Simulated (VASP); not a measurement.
# Ni (P6_3/mmc) in VASP: notebook

Runs on Ni. Level: BLYP. Tasks: single point.

Program: VASP 6.6.1. These are calculated values, not measurements. Logs are shortened: lines on timing, memory, paths and dates and some standing lists are left out, and cuts for length are marked.

## (1) The cell of the first run

It takes space group P6_3/mmc (No. 194, hexagonal). Conventional cell: a = 2.523 Å, b = 2.523 Å, c = 4.156 Å, α = 90.00°, β = 90.00°, γ = 120.00°. Within 3.3 Å of Ni (site symmetry -6m2) lie 12 Ni at 2.52 to 2.54 Å.

This isn't the form of Ni at room conditions, which is fcc.

## (2) Single point, BLYP (11.45 Å³/atom)

INCAR

```
SYSTEM = Ni
AGGAC    = 1.0          
AGGAX    = 1.0          
ALDAC    = 0.0          
ALDAX    = 1.0          
ALGO     = Normal         ! electronic algorithm
EDIFF    = 1E-6           ! SCF threshold, eV
ENCUT    = 600            ! plane-wave cutoff, eV
GGA      = B5             ! functional
GGA_COMPAT= .FALSE.      
ISIF     = 2              ! what is computed and relaxed
ISMEAR   = -1             ! smearing method
LASPH    = .TRUE.         ! aspherical terms in the spheres
LCHARG   = .FALSE.        ! write CHGCAR
LREAL    = .FALSE.        ! projectors in reciprocal space
LWAVE    = .FALSE.        ! write WAVECAR
NBANDS   = 17             ! bands
NELM     = 120            ! most SCF steps
PREC     = Accurate       ! precision mode
SIGMA    = 0.1            ! smearing width, eV
```

KPOINTS

```
k-points
0
G
  16 16 9
  0 0 0
```

POSCAR

```
Ni
1.0
    2.5227213103      0.0000000000      0.0000000000
   -1.2613606552      2.1847407414      0.0000000000
    0.0000000000      0.0000000000      4.1564764506
Ni
2
Direct
    0.3333333333      0.6666666667      0.2500000000
    0.6666666667      0.3333333333      0.7500000000
```

Potentials or basis: VASP PAW PBE potentials, release 64 (Ni).

Run with:

```
> cat potpaw_PBE.64/Ni/POTCAR > POTCAR
> mpirun -np 1 vasp_std > vasp.out
```

OUTCAR:

```text
SYSTEM = Ni
   EDIFF = 1E-6
   ENCUT = 600
   GGA = B5
   ISIF = 2
   ISMEAR = -1
   LASPH = .TRUE.
   LREAL = .FALSE.
   NELM = 120
   PREC = Accurate

 ion  position               nearest neighbor table
   1  0.333  0.667  0.250-   2 2.54   2 2.54   2 2.54   2 2.54   2 2.54   2 2.54
   2  0.667  0.333  0.750-   1 2.54   1 2.54   1 2.54   1 2.54   1 2.54   1 2.54

  LATTYP: Found a hexagonal cell.
 ALAT       =     2.5227213103
 C/A-ratio  =     1.6476161808

  Lattice vectors:

 A1 = (   2.5227213103,   0.0000000000,   0.0000000000)
 A2 = (  -1.2613606552,   2.1847407414,   0.0000000000)
 A3 = (   0.0000000000,   0.0000000000,   4.1564764506)

Analysis of symmetry for initial positions (statically):
=====================================================================
 Subroutine PRICEL returns:
 Original cell was already a primitive cell.

 Routine SETGRP: Setting up the symmetry group for a
 hexagonal supercell.

 Subroutine GETGRP returns: Found 24 space group operations
 (whereof 12 operations were pure point group operations)
 out of a pool of 24 trial point group operations.

The static configuration has the point symmetry D_3d.
 The point group associated with its full space group is D_6h.

Analysis of symmetry for dynamics (positions and initial velocities):
=====================================================================
 Subroutine PRICEL returns:
 Original cell was already a primitive cell.

 Routine SETGRP: Setting up the symmetry group for a
 hexagonal supercell.

 Subroutine GETGRP returns: Found 24 space group operations
 (whereof 12 operations were pure point group operations)
 out of a pool of 24 trial point group operations.

The dynamic configuration has the point symmetry D_3d.
 The point group associated with its full space group is D_6h.

 Subroutine INISYM returns: Found 24 space group operations
 (whereof 12 operations are pure point group operations),
 and found     1 'primitive' translations

----------------------------------------------------------------------------------------

                                     Primitive cell

  volume of cell :      22.9084

  direct lattice vectors                    reciprocal lattice vectors
     2.522721310  0.000000000  0.000000000     0.396397333  0.228860107  0.000000000
    -1.261360655  2.184740741  0.000000000     0.000000000  0.457720214  0.000000000
     0.000000000  0.000000000  4.156476451     0.000000000  0.000000000  0.240588395

  length of vectors
     2.522721310  2.522721310  4.156476451     0.457720214  0.457720214  0.240588395

  position of ions in fractional coordinates (direct lattice)
     0.333333333  0.666666667  0.250000000
     0.666666667  0.333333333  0.750000000

  ion indices of the primitive-cell ions
   primitive index   ion index
                 1           1
                 2           2

----------------------------------------------------------------------------------------

 KPOINTS: k-points

Automatic generation of k-mesh.
 Grid dimensions read from file:
 generate k-points for:   16   16    9

 Generating k-lattice:

  Cartesian coordinates                     Fractional coordinates (reciprocal lattice)
     0.024774833  0.014303757  0.000000000     0.062500000 -0.000000000  0.000000000
     0.000000000  0.028607513  0.000000000     0.000000000  0.062500000  0.000000000
     0.000000000  0.000000000  0.026732044     0.000000000  0.000000000  0.111111111

  Length of vectors
     0.028607513  0.028607513  0.026732044

  Shift w.r.t. Gamma in fractional coordinates (k-lattice)
     0.000000000  0.000000000  0.000000000

 Subroutine IBZKPT returns following result:
 ===========================================

 Found    150 irreducible k-points:

 Following reciprocal coordinates:
            Coordinates               Weight
  0.000000  0.000000  0.000000      1.000000
  0.062500 -0.000000  0.000000      6.000000
  0.125000 -0.000000  0.000000      6.000000
  0.187500 -0.000000  0.000000      6.000000
  0.250000 -0.000000  0.000000      6.000000
  0.312500  0.000000  0.000000      6.000000
[... 16 lines left out ...]
  0.187500  0.187500  0.000000      6.000000
  0.250000  0.187500  0.000000     12.000000
 [... further k-points ...]
   k-points           NKPTS =    150   k-points in BZ     NKDIM =    150   number of bands    NBANDS=     17
   number of dos      NEDOS =    301   number of ions     NIONS =      2
   total plane-waves  NPLWV =  14400
   dimension x,y,z NGX =    20 NGY =   20 NGZ =   36
   dimension x,y,z NGXF=    40 NGYF=   40 NGZF=   72
   ions per type =               2
   NGX,Y,Z   is equivalent  to a cutoff of  13.18, 13.18, 14.40 a.u.
   NGXF,Y,Z  is equivalent  to a cutoff of  26.36, 26.36, 28.80 a.u.
 SYSTEM =  Ni
   PREC   = accura    normal or accurate (medium, high low for compatibility)
   ISTART =      0    job   : 0-new  1-cont  2-samecut
   ICHARG =      2    charge: 1-file 2-atom 10-const
   ISPIN  =      1    spin polarized calculation?
   LNONCOLLINEAR =      F non collinear calculations
   LSORBIT =      F    spin-orbit coupling
   LASPH  =      T    aspherical Exc in radial PAW
   ENCUT  =  600.0 eV  44.10 Ry    6.64 a.u.   5.04  5.04  8.30*2*pi/ulx,y,z
   NELM   =    120;   NELMIN=  2; NELMDL= -5     # of ELM steps
   EDIFF  = 0.1E-05   stopping-criterion for ELM
   LREAL  =      F    real-space projection
   EDIFFG = 0.1E-04   stopping-criterion for IOM
   NSW    =      0    number of steps for IOM
   IBRION =     -1    ionic relax: 0-MD 1-quasi-New 2-CG
   NFREE  =      0    steps in history (QN), initial steepest desc. (CG)
   ISIF   =      2    stress and relaxation
   ISYM   =      2    0-nonsym 1-usesym 2-fastsym
   POTIM  = 0.5000    time-step for ionic-motion
   TEBEG  =    0.0;   TEEND  =   0.0 temperature during run
   PSTRESS=    0.0 pullay stress
   NELECT =      20.0000    total number of electrons
   NUPDOWN=      -1.0000    fix difference up-down
   EMIN   =  10.00;   EMAX   =-10.00  energy-range for DOS
   EFERMI =   0.00;   METHOD = LEGACY
   ISMEAR =    -1;   SIGMA  =   0.10  broadening in eV -4-tet -1-fermi 0-gaus
   EFERMI_NEDOS =   21; number of points for ismear=-14 and -15
   IALGO  =     38    algorithm
   IMIX   =      4    mixing-type and parameters
     AMIX     =   0.40;   BMIX     =  1.00
     AMIX_MAG =   1.60;   BMIX_MAG =  1.00
  volume/ion in A,a.u.               =      11.45        77.30
  Fermi-wavevector in a.u.,A,eV,Ry     =   1.564660  2.956779 33.309254  2.448161
  Thomas-Fermi vector in A             =   2.667251
   LORBIT       =      0    0 simple, 1 ext, 2 COOP (PROOUT), +10 PAW based schemes
   GGA     = B5    functional components
   LHFCALC =     F    Hartree Fock is set to
   AEXX    =    0.0000 exact exchange contribution
   IVDW    =     0    specifies the selected vdW correction
   LEPSILON=     F    determine dielectric tensor
   LRPA    =     F    only Hartree local field effects (RPA)
 non-spin polarized calculation
  energy-cutoff  :      600.00
  volume of cell :       22.91
 maximum number of plane-waves:       777
   NGX = 11   NGY = 11   NGZ = 17

 number of electron      20.0000006 magnetization

 Free energy of the ion-electron system (eV)
  ---------------------------------------------------
  ext. energy  EPLUGINS =         0.00000000
  ---------------------------------------------------
  free energy    TOTEN  =        -9.17237558 eV

  energy without entropy =       -8.97792607  energy(sigma->0) =       -9.07515083

 E-fermi :   8.9691     XC(G=0): -12.3644

 val. band max:        8.9663508551   @ k =   0.1875   0.1875   0.0000
 cond. band min:       8.9712300755   @ k =   0.5000  -0.0000   0.3333
 fundamental gap:      0.0048792204
 Fermi energy:         8.9691279797

 k-point     1 :       0.0000    0.0000    0.0000
  band No.  band energies     occupation
      1       0.6003      2.00000
      2       4.8175      2.00000
      3       7.1854      2.00000
      4       7.2734      2.00000
      5       7.2734      2.00000
      6       7.5203      2.00000
[... 9 lines left out ...]
     16      32.8097      0.00000
     17      34.0835      0.00000

 k-point     2 :       0.0625   -0.0000    0.0000
  band No.  band energies     occupation
      1       0.7323      2.00000
      2       4.9013      2.00000
      3       7.0994      2.00000
      4       7.3295      2.00000
      5       7.3449      2.00000
      6       7.4910      2.00000
[... 9 lines left out ...]
     16      31.7885      0.00000
     17      34.1958      0.00000

 k-point     3 :       0.1250   -0.0000    0.0000
  band No.  band energies     occupation
      1       1.1224      2.00000
      2       5.1324      2.00000
      3       6.9457      2.00000
      4       7.3746      2.00000
      5       7.3793      2.00000
      6       7.4923      2.00000
[... 9 lines left out ...]
     16      31.1149      0.00000
     17      34.0202      0.00000

 k-point     4 :       0.1875   -0.0000    0.0000
  band No.  band energies     occupation
      1       1.7510      2.00000
      2       5.4391      2.00000
      3       6.7790      2.00000
      4       6.8399      2.00000
      5       7.2675      2.00000
      6       7.6644      2.00000
[... 9 lines left out ...]
     16      30.3770      0.00000
     17      31.4623      0.00000
[... 343 lines left out ...]
      1       5.3770      2.00000
      2       5.5593      2.00000
      3       5.7139      2.00000
      4       6.8890      2.00000
      5       7.1377      2.00000
      6       7.2408      2.00000
[... 9 lines left out ...]
     16      21.7013      0.00000
     17      22.2570      0.00000

 k-point    23 :       0.1875    0.1875    0.0000
  band No.  band energies     occupation
      1       3.7593      2.00000
      2       6.0392      2.00000
      3       6.0989      2.00000
      4       6.2882      2.00000
      5       7.1490      2.00000
      6       7.2784      2.00000
[... 9 lines left out ...]
     16      28.2488      0.00000
     17      28.2808      0.00000

 k-point    24 :       0.2500    0.1875    0.0000
  band No.  band energies     occupation
      1       4.6193      2.00000
      2       5.9370      2.00000
      3       5.9987      2.00000
      4       6.2867      2.00000
      5       7.0556      2.00000
      6       7.4022      2.00000
[... 9 lines left out ...]
     16      25.9730      0.00000
     17      26.7441      0.00000

 [... further k-points ...]

------------------------ aborting loop because EDIFF is reached ----------------------------------------

  FORCE on cell =-STRESS in cart. coord.  units (eV):
  Direction    XX          YY          ZZ          XY          YZ          ZX
  --------------------------------------------------------------------------------------
  -------------------------------------------------------------------------------------
  Total        0.0198826      0.0198826     -0.0030412     -0.0000000      0.0000000      0.0000000
  in kB        1.3905552      1.3905552     -0.2126981     -0.0000000      0.0000000      0.0000000
  external PRESSURE =       0.8561374 kB  Pullay stress =       0.0000000 kB

 VOLUME and BASIS-vectors are now :
 -----------------------------------------------------------------------------
  energy-cutoff  :      600.00
  volume of cell :       22.91
      direct lattice vectors                 reciprocal lattice vectors
     2.522721310  0.000000000  0.000000000     0.396397333  0.228860107  0.000000000
    -1.261360655  2.184740741  0.000000000     0.000000000  0.457720214  0.000000000
     0.000000000  0.000000000  4.156476451     0.000000000  0.000000000  0.240588395

 POSITION                                       TOTAL-FORCE (eV/Angst)
 -----------------------------------------------------------------------------------
     -0.00000      1.45649      1.03912        -0.000000      0.000000      0.000000
      1.26136      0.72825      3.11736         0.000000     -0.000000      0.000000
 -----------------------------------------------------------------------------------
    total drift:                               -0.000000      0.000000     -0.000000

  FREE ENERGIE OF THE ION-ELECTRON SYSTEM (eV)
  ---------------------------------------------------
  free  energy   TOTEN  =        -9.1723755806 eV

  energy  without entropy=       -8.9779260730  energy(sigma->0) =       -9.07515083
```

Wall time 44 s (1 thread of Intel Xeon 8481C, shared host); peak memory 0.18 GiB.

Results:

```
Free energy            : -9.1724 eV
Pressure               : 0.1 GPa
Band gap on the k mesh : zero (bands 10 and 11 overlap by 0.46 eV)
```

Levels at points of the mesh, in eV from the Fermi level:
| k point | band 7 | band 8 | band 9 | band 10 | band 11 | band 12 | band 13 | band 14 |
| --- | --- | --- | --- | --- | --- | --- | --- | --- |
| (0.00, 0.00, 0.00) | -1.45 | -1.05 | -1.05 | -0.17 | -0.17 | 0.08 | 5.59 | 22.77 |
| (0.50, 0.00, 0.00) | -1.41 | -0.04 | -0.01 | 0.07 | 1.60 | 3.30 | 9.32 | 9.67 |

Caveat: the PAW data sets were made with another functional, which shifts forces and pressure a little; the run has no spin polarisation. Spin polarisation is off, so any magnetic state and its effect on volume and gap are missing.

## (3) Single point, BLYP (12.83 Å³/atom)

This run uses another cell than the first one, of 12.83 Å³/atom.

INCAR

```
PREC = Accurate ; ENCUT = 600
EDIFF = 1E-6 ; ISMEAR = -1
SIGMA = 0.1 ; LREAL = False
LASPH = True ; NELM = 120
ALGO = Normal ; ISIF = 2
LWAVE = False ; LCHARG = True
GGA = B5 ; ALDAX = 1.0
AGGAX = 1.0 ; AGGAC = 1.0
ALDAC = 0.0 ; LELF = True
LVHAR = True ; NBANDS = 17
GGA_COMPAT = False
```

KPOINTS

```
regular mesh
0
Gamma
  16 16 9
```

POSCAR

```
Ni
1.0
    2.6198431049      0.0000000000      0.0000000000
   -1.3099215525      2.2688506828      0.0000000000
    0.0000000000      0.0000000000      4.3164958909
Ni
2
Direct
    0.3333333333      0.6666666667      0.2500000000
    0.6666666667      0.3333333333      0.7500000000
```

Potentials or basis: VASP PAW PBE potentials, release 64 (Ni).

Run with:

```
> cat potpaw_PBE.64/Ni/POTCAR > POTCAR
> mpirun -np 1 vasp_std > vasp.out
```

Wall time 53 s (1 thread of Intel Xeon 8481C, shared host); peak memory 0.2 GiB.

It converged, with:

| Property | Result |
| --- | --- |
| Free energy | -9.0390 eV |
| Pressure | -14.2 GPa |
| Band gap on the k mesh | zero (bands 10 and 11 overlap by 0.39 eV) |

Stress tensor (GPa, compression positive):
```
-14.16   0.00   0.00
  0.00 -14.16   0.00
  0.00   0.00 -14.28
```

Levels at points of the mesh, in eV from the Fermi level:
| k point | band 7 | band 8 | band 9 | band 10 | band 11 | band 12 | band 13 | band 14 |
| --- | --- | --- | --- | --- | --- | --- | --- | --- |
| (0.00, 0.00, 0.00) | -1.24 | -0.90 | -0.90 | -0.16 | -0.16 | 0.29 | 4.87 | 21.80 |
| (0.50, 0.00, 0.00) | -1.20 | -0.05 | -0.02 | 0.04 | 1.48 | 2.93 | 8.67 | 8.85 |

Caveat: the cell stands under tension; the PAW data sets were made with another functional, which shifts forces and pressure a little; the run has no spin polarisation. Spin polarisation is off, so any magnetic state and its effect on volume and gap are missing.

(Part 1 of 2 ends here.)
